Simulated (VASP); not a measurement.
# Si15SnC15 (a cell with a defect) (vacancy hop of C beside Sn) in VASP: a series of runs

Runs on Si15SnC15 (a cell with a defect) (vacancy hop of C beside Sn). Level: PBE. Tasks: single point.

Program: VASP 6.6.1. These are calculated values, not measurements. Logs are shortened: lines on timing, memory, paths and dates and some standing lists are left out, and cuts for length are marked.

**1. The cell of the first run**

The cell holds a defect, 31 atoms: a = 6.188 Å, b = 6.188 Å, c = 10.129 Å, α = 90.00°, β = 90.00°, γ = 120.00°.

**2. Single point, PBE**

The input, INCAR:

```
SYSTEM = Si15SnC15
PREC = Accurate ; ENCUT = 520
EDIFF = 1E-6 ; ISMEAR = -1
SIGMA = 0.01 ; LREAL = Auto
LASPH = .True. ; NELM = 120
ALGO = Normal ; ISIF = 2
LWAVE = .False. ; LCHARG = .True.
GGA = PE ; LELF = .True.
LVHAR = .True. ; NBANDS = 88
GGA_COMPAT = .False.
```

The input, KPOINTS:

```
regular mesh
0
Gamma
  1 1 1
  0 0 0
```

The input, POSCAR:

```
Si15SnC15
1.0
    6.1879230300      0.0000000560      0.0000000000
   -3.0939615635      5.3588985120      0.0000000000
    0.0000000000      0.0000000000     10.1287833600
Si Sn C
15 1 15
Direct
    0.3353250849      0.1719992222      0.9403769416
    0.0069701355      0.0149344417      0.7062640302
   -0.0039731685     -0.0069369591      0.1836046977
    0.3356742406      0.6723654287      0.9384303837
    0.2131727424      0.7884288445      0.4213020945
    0.0027746704      0.5130179900      0.6911398749
   -0.0020092504      0.4956312015      0.1863842912
    0.8356768382      0.1719999418      0.9403839412
    0.6733755894      0.3477651238      0.4418373755
    0.5063756337      0.0137511565      0.6901876357
    0.5000397602      0.0010859704      0.1862685333
    0.8351854230      0.6713625658      0.9390314590
    0.5742611173      0.7884385451      0.4212963319
    0.5092461545      0.5130222561      0.6911357059
    0.4966295821      0.4956360451      0.1863806647
    0.1272594497      0.2555513153      0.4519168809
    0.3400625856      0.1791916079      0.7523804378
    0.1606617237      0.3223289617      0.2311342689
   -0.0000285825      0.0009348972     -0.0030902358
    0.3382267391      0.6774518714      0.7481494443
    0.1651665453      0.8288830791      0.2430153077
   -0.0114846990      0.5075149978      0.5077744890
    0.0021030601      0.5047487962     -0.0025664671
    0.8381230256      0.1791804341      0.7523807489
    0.6670702573      0.3351595550      0.2507352456
    0.5117066463      0.0244426737      0.5053007079
    0.5021716698      0.0053466121     -0.0011566625
    0.8409773341      0.6829498807      0.7513802687
    0.6627073894      0.8288845084      0.2430100611
    0.5179945179      0.5075197811      0.5077724508
    0.5016388240      0.5047500942     -0.0025713840
```

Potentials or basis: VASP PAW PBE potentials, release 64 (Si, Sn_d, C).

Run with:

```bash
$ cat potpaw_PBE.64/Si/POTCAR potpaw_PBE.64/Sn_d/POTCAR potpaw_PBE.64/C/POTCAR > POTCAR
$ mpirun -np 1 vasp_gam > vasp.out
```

OUTCAR:

```text
SYSTEM = Si15SnC15
   PREC = Accurate
   ENCUT = 520
   EDIFF = 1E-6
   ISMEAR = -1
   LREAL = Auto
   LASPH = .True.
   NELM = 120
   ISIF = 2
   GGA = PE

 ion  position               nearest neighbor table
   1  0.335  0.172  0.940-  31 1.87  27 1.88  19 1.89  17 1.90   2 2.95  15 3.04   3 3.06  11 3.07
                            10 3.09  12 3.09   8 3.09   4 3.09   4 3.10   8 3.10  12 3.10  14 3.12
   2  0.007  0.015  0.706-  28 1.84  17 1.85  24 1.85  16 2.88   1 2.95   8 2.95  12 2.99  14 3.10
                             6 3.10  10 3.10  10 3.10   6 3.10  14 3.10
   3  0.996  0.993  0.184-  18 1.83  29 1.88  21 1.88  19 1.89  12 3.02  16 3.06   8 3.06   1 3.06
                            15 3.08   7 3.08  11 3.09  11 3.09   7 3.10  15 3.10
   4  0.336  0.672  0.938-  23 1.88  31 1.88  27 1.89  20 1.93  11 3.07   6 3.08  14 3.08   1 3.09
                             8 3.09  12 3.09  12 3.09   8 3.10   1 3.10  15 3.10   7 3.10  10 3.11
   5  0.213  0.788  0.421-  22 1.82  21 1.87  26 1.89  13 2.23  11 2.87   7 2.88  16 3.08   9 3.09
                             6 3.14  16 3.20
   6  0.003  0.513  0.691-  22 1.86  28 1.88  20 1.89  24 1.89  14 3.05  12 3.06   4 3.08  10 3.08
                             9 3.08   2 3.10   2 3.10  10 3.11   8 3.12  14 3.13   5 3.14  16 3.20
   7  0.998  0.496  0.186-  18 1.86  21 1.88  25 1.89  23 1.91   5 2.88   8 3.04  11 3.07   3 3.08
                            15 3.09  12 3.09   4 3.10  15 3.10   3 3.10  11 3.12   9 3.12  16 3.36
   8  0.836  0.172  0.940-  23 1.87  27 1.88  19 1.89  24 1.90   2 2.95   7 3.04   3 3.06  11 3.07
                            10 3.09  12 3.09   1 3.09   4 3.09   4 3.10   1 3.10  12 3.10   6 3.12
   9  0.673  0.348  0.442-  30 1.82  22 1.82  26 1.85  25 1.94  14 3.08   6 3.08  13 3.09   5 3.09
                            10 3.09   7 3.12  15 3.12  16 3.13  16 3.13
  10  0.506  0.014  0.690-  26 1.87  24 1.89  17 1.89  20 1.90   6 3.08  14 3.08   9 3.09   1 3.09
                             8 3.09   2 3.10   2 3.10  14 3.11   6 3.11   4 3.11
  11  0.500  0.001  0.186-  29 1.88  21 1.88  27 1.90  25 1.91  13 2.87   5 2.87   4 3.07   7 3.07
                            15 3.07   8 3.07   1 3.07   3 3.09   3 3.09  15 3.12   7 3.12
  12  0.835  0.671  0.939-  19 1.86  23 1.88  31 1.88  28 1.90   2 2.99   3 3.02   6 3.06  14 3.06
                             8 3.09   1 3.09   7 3.09  15 3.09   4 3.09   4 3.09   1 3.10   8 3.10
  13  0.574  0.788  0.421-  30 1.82  29 1.87  26 1.89   5 2.23  11 2.87  15 2.88  16 3.08   9 3.09
                            14 3.14  16 3.20
  14  0.509  0.513  0.691-  30 1.86  28 1.88  20 1.89  17 1.89   6 3.05  12 3.06   4 3.08  10 3.08
                             9 3.08   2 3.10   2 3.10  10 3.11   1 3.12   6 3.13  13 3.14  16 3.20
  15  0.497  0.496  0.186-  18 1.86  29 1.88  25 1.89  31 1.91  13 2.88   1 3.04  11 3.07   3 3.08
                             7 3.09  12 3.09   4 3.10   7 3.10   3 3.10  11 3.12   9 3.12  16 3.36
  16  0.127  0.256  0.452-  22 2.20  30 2.20  18 2.26   2 2.88   3 3.06   5 3.08  13 3.08   9 3.13
                             9 3.13   6 3.20  14 3.20  13 3.20   5 3.20   7 3.36  15 3.36
  17  0.340  0.179  0.752-   2 1.85  10 1.89  14 1.89   1 1.90
  18  0.161  0.322  0.231-   3 1.83  15 1.86   7 1.86  16 2.26
  19  1.000  0.001  0.997-  12 1.86   1 1.89   8 1.89   3 1.89
  20  0.338  0.677  0.748-  14 1.89   6 1.89  10 1.90   4 1.93
  21  0.165  0.829  0.243-   5 1.87   7 1.88  11 1.88   3 1.88
  22  0.989  0.508  0.508-   9 1.82   5 1.82   6 1.86  16 2.20
  23  0.002  0.505  0.997-   8 1.87  12 1.88   4 1.88   7 1.91
  24  0.838  0.179  0.752-   2 1.85  10 1.89   6 1.89   8 1.90
  25  0.667  0.335  0.251-  15 1.89   7 1.89  11 1.91   9 1.94
  26  0.512  0.024  0.505-   9 1.85  10 1.87   5 1.89  13 1.89
  27  0.502  0.005  0.999-   1 1.88   8 1.88   4 1.89  11 1.90
  28  0.841  0.683  0.751-   2 1.84   6 1.88  14 1.88  12 1.90
  29  0.663  0.829  0.243-  13 1.87  15 1.88  11 1.88   3 1.88
  30  0.518  0.508  0.508-   9 1.82  13 1.82  14 1.86  16 2.20
  31  0.502  0.505  0.997-   1 1.87  12 1.88   4 1.88  15 1.91

  LATTYP: Found a hexagonal cell.
 ALAT       =     6.1879230300
 C/A-ratio  =     1.6368631786

  Lattice vectors:

 A1 = (   6.1879230300,   0.0000000560,   0.0000000000)
 A2 = (  -3.0939615635,   5.3588985120,   0.0000000000)
 A3 = (   0.0000000000,   0.0000000000,  10.1287833600)

Analysis of symmetry for initial positions (statically):
=====================================================================
 Subroutine PRICEL returns:
 Original cell was already a primitive cell.

 Routine SETGRP: Setting up the symmetry group for a
 hexagonal supercell.

 Subroutine GETGRP returns: Found  1 space group operations
 (whereof  1 operations were pure point group operations)
 out of a pool of 24 trial point group operations.

The static configuration has the point symmetry C_1 .

Analysis of symmetry for dynamics (positions and initial velocities):
=====================================================================
 Subroutine PRICEL returns:
 Original cell was already a primitive cell.
[... 96 lines left out ...]

 KPOINTS: regular mesh

Automatic generation of k-mesh.
 Grid dimensions read from file:
 generate k-points for:    1    1    1

 Generating k-lattice:

  Cartesian coordinates                     Fractional coordinates (reciprocal lattice)
     0.161605112  0.093302757  0.000000000     1.000000000  0.000000000  0.000000000
    -0.000000002  0.186605511  0.000000000     0.000000000  1.000000000  0.000000000
     0.000000000  0.000000000  0.098728541     0.000000000  0.000000000  1.000000000

  Length of vectors
     0.186605511  0.186605511  0.098728541

  Shift w.r.t. Gamma in fractional coordinates (k-lattice)
     0.000000000  0.000000000  0.000000000

 Subroutine IBZKPT returns following result:
 ===========================================

 Found      1 irreducible k-points:

 Following reciprocal coordinates:
            Coordinates               Weight
  0.000000  0.000000  0.000000      1.000000
   k-points           NKPTS =      1   k-points in BZ     NKDIM =      1   number of bands    NBANDS=     88
   number of dos      NEDOS =    301   number of ions     NIONS =     31
   total plane-waves  NPLWV = 184320
   dimension x,y,z NGX =    48 NGY =   48 NGZ =   80
   dimension x,y,z NGXF=    96 NGYF=   96 NGZF=  160
   ions per type =              15   1  15
   NGX,Y,Z   is equivalent  to a cutoff of  12.90, 12.90, 13.13 a.u.
   NGXF,Y,Z  is equivalent  to a cutoff of  25.79, 25.79, 26.26 a.u.
 SYSTEM =  Si15SnC15
   PREC   = accura    normal or accurate (medium, high low for compatibility)
   ISTART =      0    job   : 0-new  1-cont  2-samecut
   ICHARG =      2    charge: 1-file 2-atom 10-const
   ISPIN  =      1    spin polarized calculation?
   LNONCOLLINEAR =      F non collinear calculations
   LSORBIT =      F    spin-orbit coupling
   LASPH  =      T    aspherical Exc in radial PAW
   ENCUT  =  520.0 eV  38.22 Ry    6.18 a.u.  11.51 11.51 18.83*2*pi/ulx,y,z
   NELM   =    120;   NELMIN=  2; NELMDL= -5     # of ELM steps
   EDIFF  = 0.1E-05   stopping-criterion for ELM
   LREAL  =      T    real-space projection
   EDIFFG = 0.1E-04   stopping-criterion for IOM
   NSW    =      0    number of steps for IOM
   IBRION =     -1    ionic relax: 0-MD 1-quasi-New 2-CG
   NFREE  =      0    steps in history (QN), initial steepest desc. (CG)
   ISIF   =      2    stress and relaxation
   ISYM   =      2    0-nonsym 1-usesym 2-fastsym
   POTIM  = 0.5000    time-step for ionic-motion
   TEBEG  =    0.0;   TEEND  =   0.0 temperature during run
   PSTRESS=    0.0 pullay stress
   NELECT =     134.0000    total number of electrons
   NUPDOWN=      -1.0000    fix difference up-down
   EMIN   =  10.00;   EMAX   =-10.00  energy-range for DOS
   EFERMI =   0.00;   METHOD = LEGACY
   ISMEAR =    -1;   SIGMA  =   0.01  broadening in eV -4-tet -1-fermi 0-gaus
   EFERMI_NEDOS =   21; number of points for ismear=-14 and -15
   IALGO  =     38    algorithm
   IMIX   =      4    mixing-type and parameters
     AMIX     =   0.40;   BMIX     =  1.00
     AMIX_MAG =   1.60;   BMIX_MAG =  1.00
  volume/ion in A,a.u.               =      10.83        73.12
  Fermi-wavevector in a.u.,A,eV,Ry     =   1.205176  2.277453 19.761775  1.452450
  Thomas-Fermi vector in A             =   2.340880
   LORBIT       =      0    0 simple, 1 ext, 2 COOP (PROOUT), +10 PAW based schemes
   GGA     = PE    functional components
[... 5 lines left out ...]
 non-spin polarized calculation
  energy-cutoff  :      520.00
  volume of cell :      335.88
 maximum number of plane-waves:      4519
 NGX is ok and might be reduce to    48
   NGX = 23   NGY = 23   NGZ = 37

 number of electron     133.9999998 magnetization

 Free energy of the ion-electron system (eV)
  ---------------------------------------------------
  ext. energy  EPLUGINS =         0.00000000
  ---------------------------------------------------
  free energy    TOTEN  =      -208.63117890 eV

  energy without entropy =     -208.63117890  energy(sigma->0) =     -208.63117890

 E-fermi :   9.8033     XC(G=0): -11.2373

 val. band max:        9.5006422368   @ k =   0.0000   0.0000   0.0000
 cond. band min:      10.2082831108   @ k =   0.0000   0.0000   0.0000
 fundamental gap:      0.7076408740
 Fermi energy:         9.8032963608

 k-point     1 :       0.0000    0.0000    0.0000
  band No.  band energies     occupation
      1     -12.6220      2.00000
      2     -12.5882      2.00000
      3     -12.5452      2.00000
      4     -12.4970      2.00000
      5     -12.4874      2.00000
      6      -7.1769      2.00000
[... 71 lines left out ...]
     78      12.6659      0.00000
     79      12.8213      0.00000
 [bands above 79 left out]

------------------------ aborting loop because EDIFF is reached ----------------------------------------

  FORCE on cell =-STRESS in cart. coord.  units (eV):
  Direction    XX          YY          ZZ          XY          YZ          ZX
  --------------------------------------------------------------------------------------
  -------------------------------------------------------------------------------------
  Total       33.0815331     21.9117562      3.0664699     -0.0074021      6.4325163      0.0023803
  in kB      157.8041754    104.5225629     14.6275494     -0.0353090     30.6841258      0.0113544
  external PRESSURE =      92.3180959 kB  Pullay stress =       0.0000000 kB

 VOLUME and BASIS-vectors are now :
 -----------------------------------------------------------------------------
  energy-cutoff  :      520.00
  volume of cell :      335.88
      direct lattice vectors                 reciprocal lattice vectors
     6.187923030  0.000000056  0.000000000     0.161605112  0.093302757  0.000000000
    -3.093961564  5.358898512  0.000000000    -0.000000002  0.186605511  0.000000000
     0.000000000  0.000000000 10.128783360     0.000000000  0.000000000  0.098728541

 POSITION                                       TOTAL-FORCE (eV/Angst)
 -----------------------------------------------------------------------------------
      1.54281      0.92173      9.52487         0.003750      0.004973      0.007533
     -0.00308      0.08003      7.15360        -0.001404     -0.003121      0.000713
      3.09084      5.32172      1.85969         0.000529      0.006772     -0.005247
     -0.00315      3.60314      9.50516         0.000978     -0.007319      0.012461
     -1.12027      4.22511      4.26728         0.003814      0.001384      0.003884
     -1.57009      2.74921      7.00041         0.003724      0.004780      0.006768
[... 23 lines left out ...]
      1.63506      2.71975      5.14312        -0.002649     -0.000779     -0.012432
      1.54243      2.70490     10.10274        -0.000447     -0.010056     -0.003744
 -----------------------------------------------------------------------------------
    total drift:                                0.008179     -0.051303      0.001029

  FREE ENERGIE OF THE ION-ELECTRON SYSTEM (eV)
  ---------------------------------------------------
  free  energy   TOTEN  =      -208.6311789027 eV

  energy  without entropy=     -208.6311789027  energy(sigma->0) =     -208.63117890
```

Wall time 74 s (1 thread of Intel Xeon 8259CL, shared host); peak memory 0.41 GiB.

What came out:

* Free energy: -208.6312 eV
* Pressure: 9.2 GPa
* Largest force: 0.022 eV/Å
* Band gap on the k mesh: 0.71 eV

Forces in eV/Å, atoms in the order of the input:
```
Si   0.004  0.005  0.008
Si  -0.001 -0.003  0.001
Si   0.001  0.007 -0.005
Si   0.001 -0.007  0.012
Si   0.004  0.001  0.004
Si   0.004  0.005  0.007
Si  -0.003  0.003 -0.007
Si  -0.005  0.004  0.006
Si   0.000 -0.002  0.006
Si  -0.003 -0.006  0.005
Si   0.000 -0.001 -0.002
Si   0.000 -0.004  0.010
Si  -0.006  0.001  0.005
Si  -0.005  0.005  0.007
Si   0.004  0.002 -0.008
Sn   0.004  0.014  0.016
C    0.011  0.006  0.000
C    0.003  0.007 -0.009
C    0.000 -0.002  0.005
C   -0.002 -0.003 -0.007
C    0.000  0.001 -0.003
C   -0.001  0.000 -0.010
C    0.006 -0.010 -0.003
C   -0.012  0.007 -0.004
C    0.003 -0.002 -0.001
C   -0.001 -0.002 -0.016
C    0.002 -0.006 -0.001
C    0.000 -0.006 -0.003
C   -0.003 -0.001  0.000
C   -0.003 -0.001 -0.012
C    0.000 -0.010 -0.004
```

Caveat: the k points lie up to 1.17 Å⁻¹ apart; spin-orbit coupling is left out, which moves the levels of the heavy elements.

(Continued in part 2 of 2.)
